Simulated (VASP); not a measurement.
Here is a VASP 6.6.1 calculation.

INCAR

```
SYSTEM = Ge
  ALGO = Fast
  EDIFF = 1E-6
  ENCUT = 520
  GGA = PS
  ISIF = 2
  ISMEAR = 0
  LASPH = .TRUE.
  LCHARG = .FALSE.
  LREAL = .FALSE.
  LWAVE = .FALSE.
  NBANDS = 21
  NELM = 80
  PREC = Accurate
  SIGMA = 0.15
```

KPOINTS

```
k-points
0
G
  24 24 24
  0 0 0
```

The input POSCAR:

```
Ge
1.0
   -2.5630127536      2.6783483275      1.3966622747
    2.5630127536     -2.6783483275      1.3966622747
    2.5630127536      2.6783483275     -1.3966622747
Ge
2
Direct
    0.2500000000      0.7500000000      0.5000000000
    0.5000000000      0.5000000000      0.0000000000
```

Potentials or basis: VASP PAW PBE potentials, release 64 (Ge_d).

Command:

```bash
$ cat potpaw_PBE.64/Ge_d/POTCAR > POTCAR
$ mpirun -np 1 vasp_std > vasp.out
```

(1) Predict the band gap on the k mesh.

(2) Predict the pressure.

(3) Predict the largest force.

Results:

(1) zero (bands 14 and 15 overlap by 5.16 eV).

(2) -2.5 GPa.

(3) 0.085 eV/Å.

Caveat: the cell differs from its parent crystal (strain +0.0450 x Voigt [0, 1, 0, 0, 0, 0]); the stress differs along the axes, from -6 to -0 GPa; the PAW data sets were made with another functional, which shifts forces and pressure a little.

Run time: the PBEsol single point behind this (2 atoms in its input) took 32 min of wall time on one MPI rank of virtual AMD Turin. The host was shared with other jobs.
